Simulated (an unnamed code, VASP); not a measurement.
# YN in VASP and in the unnamed code

```
Y N
1.0
     0.00000    2.63372    2.63372
     2.59422    0.00000    2.63372
     2.59422    2.63372    0.00000
Y N
1 1
Direct
  0.00000 0.00000 0.00000
  0.25000 0.25000 0.25000
```

Change from the starting cell: uniaxial_x strain -1.5%.

Alike in both runs: task single point; functional PBE; k mesh 8 × 8 × 8; occupations fermi-dirac, width 0.02 eV; no spin polarisation.

|  | VASP | unnamed code |
| --- | --- | --- |
| version | VASP 6.6.1 | unnamed code |
| potentials or method | VASP PAW PBE potentials, release 64 (Y_sv, N) | plane waves, PAW |
| plane-wave cutoff (eV) | 600 | 420 |
| valence electrons in the cell | 16 | 16 |

|  | VASP | unnamed code | unnamed code less VASP |
| --- | --- | --- | --- |
| gap on the k mesh at the Fermi level (eV) | 2.07 | 2.08 | +0.015 |
| pressure (GPa) | 2.3 | 2.5 | +0.25 |
| traceless stress, the component that is largest in VASP (GPa) | 0.26 | 0.26 | -0.003 |
